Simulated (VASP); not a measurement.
Write the native input for VASP 6.6.1 that does the following.

```
Task                   : single point
Functional             : PBE
Potentials or basis    : VASP PAW PBE potentials, release 64 (Ga_d, As)
Cutoff                 : 500 eV
k mesh                 : 12 × 12 × 12
Occupations            : gaussian, width 0.02 eV
Spin                   : no spin polarisation
Dipole correction      : no
Further INCAR settings : ALGO = Normal; EDIFF = 1e-06; NBANDS = 16
```

The structure of GaAs lies in POSCAR:

```
GaAs
1.0
    0.0000000000      2.8729804107      2.8729804107
    2.8729804107      0.0000000000      2.8729804107
    2.8729804107      2.8729804107      0.0000000000
Ga As
1 1
Direct
    0.0000000000      0.0000000000      0.0000000000
    0.2500000000      0.2500000000      0.2500000000
```

One way to write it, as run:

INCAR

```
PREC = Accurate
ENCUT = 500
EDIFF = 1E-6
ISMEAR = 0
SIGMA = 0.02
LREAL = False
LASPH = True
NELM = 120
ALGO = Normal
ISIF = 2
LWAVE = False
LCHARG = False
GGA = PE
NBANDS = 16
GGA_COMPAT = False
```

KPOINTS

```
Automatic mesh
0
Gamma
  12 12 12
```

Potentials or basis: VASP PAW PBE potentials, release 64 (Ga_d, As).

The run is started by

```console
$ cat potpaw_PBE.64/Ga_d/POTCAR potpaw_PBE.64/As/POTCAR > POTCAR
$ mpirun -np 1 vasp_std > vasp.out
```

It gave:

```json
{
  "Pressure": "0.1 GPa",
  "Band gap on the k mesh": "0.16 eV"
}
```

Caveat: semilocal functionals underestimate gaps, and a narrow one can read as zero.

Run time: 44 s on 1 thread of Intel(R) Xeon(R) Processor (Emerald Rapids), with other jobs on the host, peak memory 0.2 GiB.
